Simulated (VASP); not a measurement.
## TaN: single point with r2SCAN

TaN:

```
Ta N
1.0
     5.34617    0.00000    0.00000
    -2.67309    4.62992    0.00000
     0.00000    0.00000    2.75299
Ta N
3 3
Direct
  0.33333 0.66667 0.50000
  0.66667 0.33333 0.50000
  0.00000 0.00000 0.00000
  0.39241 0.00000 0.00000
  0.60759 0.60759 0.00000
  0.00000 0.39241 0.00000
```

This cell differs from its parent crystal: ratio of the length along z to the lengths across it x 0.92, volume and fractional coordinates fixed.

```
Program                : VASP 6.6.1
Task                   : single point
Functional             : r2SCAN
Potentials or basis    : VASP PAW PBE potentials, release 64 (Ta_pv, N)
Cutoff                 : 520 eV
k mesh                 : 12 × 12 × 18
Occupations            : gaussian, width 0.15 eV
Spin                   : no spin polarisation
Dipole correction      : no
Further INCAR settings : ALGO = Normal; EDIFF = 1e-06; NBANDS = 33
```

```
Pressure               : 4.3 GPa
Largest force          : 0.329 eV/Å
Band gap on the k mesh : zero (bands 24 and 25 overlap by 3.05 eV)
```

Forces in eV/Å, atoms in the order of the input:
```
Ta   0.000  0.000  0.000
Ta   0.000  0.000  0.000
Ta   0.000  0.000  0.000
N   -0.329  0.000  0.000
N    0.164  0.285  0.000
N    0.164 -0.285  0.000
```

Stress tensor (GPa, compression positive):
```
-11.19   0.00   0.00
  0.00 -11.19   0.00
  0.00   0.00  35.35
```

Levels at points of the mesh, in eV from the Fermi level:
| k point | band 22 | band 23 | band 24 | band 25 | band 26 | band 27 |
| --- | --- | --- | --- | --- | --- | --- |
| (0.00, 0.00, 0.00) | -2.93 | -2.72 | -1.16 | -1.16 | 0.63 | 1.58 |
| (0.50, 0.00, 0.00) | -4.10 | -3.30 | -3.00 | 1.70 | 1.97 | 2.24 |
| (0.00, 0.00, 0.50) | -3.01 | -3.01 | 1.63 | 1.63 | 2.06 | 2.06 |
| (0.50, 0.00, 0.50) | -3.36 | -1.72 | -1.36 | 0.57 | 1.46 | 3.01 |

Run time: 52 min on 1 thread of Intel Xeon 8259CL (shared host), peak memory 0.4 GiB.

Caveat: the stress differs along the axes, from -11 to 35 GPa; the PAW data sets were made with another functional, which shifts forces and pressure a little; spin-orbit coupling is left out, which moves the levels of the heavy elements.
